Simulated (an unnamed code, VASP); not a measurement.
## One calculation of Cr, two programs

```
CELL_PARAMETERS angstrom
-1.55010 1.44195 1.44195
1.55010 -1.44195 1.44195
1.55010 1.44195 -1.44195
ATOMIC_POSITIONS crystal
Cr 0.00000 0.00000 0.00000
```

Change from the starting cell: strain +0.0750 x Voigt [1, 0, 0, 0, 0, 0], atoms carried along.

Alike in both runs: task single point; functional PBE; k mesh 24 × 24 × 24; occupations gaussian, width 0.15 eV; no spin polarisation.

|  | VASP | unnamed code |
| --- | --- | --- |
| version | VASP 6.6.1 | unnamed code |
| potentials or method | VASP PAW PBE potentials, release 64 (Cr_pv) | scalar-relativistic, plane waves, PAW |
| plane-wave cutoff (eV) | 520 | 420 |
| valence electrons in the cell | 12 | 14 |

```csv
,VASP,unnamed code,unnamed code less VASP
gap on the k mesh at the Fermi level (eV),none,none,-
pressure (GPa),-22.1,-21.7,+0.33
"traceless stress, the component that is largest in VASP (GPa)",-11.77,-11.87,-0.099
```

A gap of «none» marks a metal or a gap that the smearing closes. VASP's potentials hold 12 valence electrons a cell and the unnamed code's 14, so a difference there can come from the potentials and not from the codes.

Run times:

|  | VASP | unnamed code |
| --- | --- | --- |
| wall time | not given | 9.5 s |
| run on | 1 core | 1 thread |
| processor | AMD EPYC 9R45 (Zen 5) | not recorded |
| launch command | `mpirun -np 1 vasp_std > vasp.out` | `dft run input.yaml --threads 1 --pin off --max-ram 1228MiB --backend cpu --events-out ev --progress --plain --runs-dir out` |

Each run was timed once on a shared host, so it is rough. A run may also have computed things that aren't shown. The unnamed code was a development build. These times show the scale of the cost.
